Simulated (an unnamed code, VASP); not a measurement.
## Two plane-wave programs on Cu12H

Contents of INCAR:

```
SYSTEM = Cu12H
PREC = Accurate ; ENCUT = 520
EDIFF = 1E-6 ; ISMEAR = 0
SIGMA = 0.1 ; LREAL = .False.
LASPH = .True. ; NELM = 80
ALGO = Normal ; ISIF = 2
LWAVE = .False. ; LCHARG = .False.
LDIPOL = .True. ; IDIPOL = 3
DIPOL = 0.5 0.5 0.297 ; GGA = PE
IVDW = 12 ; NBANDS = 78
```

Contents of KPOINTS:

```
regular mesh
0
Gamma
  5 5 1
  0 0 0
```

POSCAR

```
Cu12H
1.0
    5.0378287988      0.0000000000      0.0000000000
    0.0000000000      5.0378287988      0.0000000000
    0.0000000000      0.0000000000     20.6622829064
Cu H
12 1
Direct
    0.2500000000      0.2500000000      0.1935894508
    0.2500000000      0.7500000000      0.1935894508
    0.7500000000      0.2500000000      0.1935894508
    0.7500000000      0.7500000000      0.1935894508
    0.0000000000      0.0000000000      0.2797919997
    0.0000000000      0.5000000000      0.2797919997
    0.5000000000      0.0000000000      0.2797919997
    0.5000000000      0.5000000000      0.2797919997
    0.2500000000      0.2500000000      0.3659945486
    0.2500000000      0.7500000000      0.3659945486
    0.7500000000      0.2500000000      0.3659945486
    0.7500000000      0.7500000000      0.3659945486
    0.4166666667      0.4166666667      0.5015071642
```

Input for the unnamed code:

```yaml
crystal:
  lattice:
    - [5.0378287988, 0.0, 0.0]
    - [0.0, 5.0378287988, 0.0]
    - [0.0, 0.0, 20.6622829064]
  atoms:
    - { symbol: Cu, position: [0.25, 0.25, 0.1935894508] }
    - { symbol: Cu, position: [0.25, 0.75, 0.1935894508] }
    - { symbol: Cu, position: [0.75, 0.25, 0.1935894508] }
    - { symbol: Cu, position: [0.75, 0.75, 0.1935894508] }
    - { symbol: Cu, position: [0.0, 0.0, 0.2797919997] }
    - { symbol: Cu, position: [0.0, 0.5, 0.2797919997] }
    - { symbol: Cu, position: [0.5, 0.0, 0.2797919997] }
    - { symbol: Cu, position: [0.5, 0.5, 0.2797919997] }
    - { symbol: Cu, position: [0.25, 0.25, 0.3659945486] }
    - { symbol: Cu, position: [0.25, 0.75, 0.3659945486] }
    - { symbol: Cu, position: [0.75, 0.25, 0.3659945486] }
    - { symbol: Cu, position: [0.75, 0.75, 0.3659945486] }
    - { symbol: H, position: [0.4166666667, 0.4166666667, 0.5015071642] }
basis:
  ecutwfc: 420
kpoints:
  mp_grid: { grid: [5, 5, 1] }
hamiltonian:
  xc: pbe
  pseudopotentials: { kind: paw, paw: { folder: soft_1 } }
  dispersion: d3bj
scf:
  occupations: { method: gaussian, width: 0.1 }
output:
  forces: true
  eigenvalues: true
efield:
  axis: 3
  dipole_correction: true
  ramp_width: 0.04
```

Alike in both runs: task single point; functional PBE; dispersion D3(BJ); k mesh 5 × 5 × 1; occupations gaussian, width 0.1 eV; no spin polarisation.

|  | VASP | unnamed code |
| --- | --- | --- |
| version | VASP 6.6.1 | unnamed code |
| potentials or method | VASP PAW PBE potentials, release 64 (Cu, H) | scalar-relativistic, plane waves, PAW |
| plane-wave cutoff (eV) | 520 | 420 |
| valence electrons in the cell | 133 | 229 |

```csv
,VASP,unnamed code,unnamed code less VASP
gap on the k mesh at the Fermi level (eV),none,none,-
rms of the force components (eV/Å),0.216,0.211,-0.0049
```

Atom by atom the forces differ by 0.015 eV/Å (rms over components). A gap of «none» marks a metal or a gap that the smearing closes. VASP's potentials hold 133 valence electrons a cell and the unnamed code's 229, so a difference there can come from the potentials and not from the codes.

Cost of the runs:

- unnamed code: 34 s of wall time on 4 threads of an Arm Neoverse V1, started by `dft run input.yaml --threads 4 --pin off --max-ram 12288MiB --backend cpu --events-out ev --progress --plain --runs-dir out`.

Each run was timed once on a host shared with other jobs, which can slow it. A run may also have computed things that aren't shown. The unnamed code was a development build. These times show the scale of the cost.
